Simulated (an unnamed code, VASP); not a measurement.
## Two plane-wave programs on H

Contents of INCAR:

```
  PREC = Accurate
  ENCUT = 520
  EDIFF = 1E-6
  ISMEAR = 0
  SIGMA = 0.05
  LREAL = False
  LASPH = True
  NELM = 150
  ALGO = Normal
  ISIF = 2
  LWAVE = False
  LCHARG = False
  ISPIN = 2
  MAGMOM = 1.05 1.05
  LORBIT = 11
  GGA = PE
  NBANDS = 12
```

File KPOINTS:

```
Automatic mesh
0
Gamma
  6 6 6
```

The input POSCAR:

```
H
1.0
    5.6985316262      0.0000000000      0.0000000000
   -2.8492658131      4.9350731526      0.0000000000
    0.0000000000      0.0000000000      4.4946000000
H
2
Direct
    0.3333333333      0.6666666667      0.2500000000
    0.6666666667      0.3333333333      0.7500000000
```

Input for the unnamed code:

```yaml
crystal:
  lattice:
    - [5.6985316262, 0.0, 0.0]
    - [-2.8492658131, 4.9350731526, 0.0]
    - [0.0, 0.0, 4.4946]
  atoms:
    - { symbol: H, position: [0.3333333333, 0.6666666667, 0.25], spin: 1.05 }
    - { symbol: H, position: [0.6666666667, 0.3333333333, 0.75], spin: 1.05 }
basis:
  ecutwfc: 520.0
kpoints:
  mp_grid: { grid: [6, 6, 6] }
hamiltonian:
  xc: pbe
scf:
  occupations: { method: gaussian, width: 0.05 }
output:
  forces: true
  stress: true
  eigenvalues: true
  populations: true
magnetization:
  spin_polarized: true
```

Alike in both runs: task single point; functional PBE; k mesh 6 × 6 × 6; occupations gaussian, width 0.05 eV; collinear spin.

|  | VASP | unnamed code |
| --- | --- | --- |
| version | VASP 6.6.1 | unnamed code |
| potentials or method | VASP PAW PBE potentials, release 64 (H) | scalar-relativistic, plane waves, PAW |
| plane-wave cutoff (eV) | 520 | 520 |
| valence electrons in the cell | 2 | 2 |

|  | VASP | unnamed code | unnamed code less VASP |
| --- | --- | --- | --- |
| gap on the k mesh at the Fermi level (eV) | 6.84 | 6.58 | -0.264 |
| least direct gap on the mesh (eV) | 7.19 | 6.58 | -0.612 |
| pressure (GPa) | 0.0 | 0.0 | +0.03 |
| net moment per atom (μB) | 1.00 | 1.00 | 0.000 |
| size of the moment on the site where the two differ most (μB) | 0.38 | 0.96 | +0.578 |

Site moments also hang on the region over which each program counts them. The unnamed code's warnings: band edge not confirmed under output density, nearly empty spin channel levels not settled.

Time and hardware:

|  | unnamed code | VASP |
| --- | --- | --- |
| wall time | 13 s | not given |
| run on | 1 thread | 1 core |
| processor | Arm Neoverse V1 | AMD EPYC 9755 |
| launch command | `dft run input.yaml --threads 1 --pin off --max-ram 2048MiB --backend cpu --events-out ev --progress --plain --runs-dir out` | `mpirun -np 1 vasp_std > vasp.out` |

Each run was timed once on a shared host, so it is rough. A run may also have computed things that aren't shown. The unnamed code was a development build. These times show the scale of the cost.
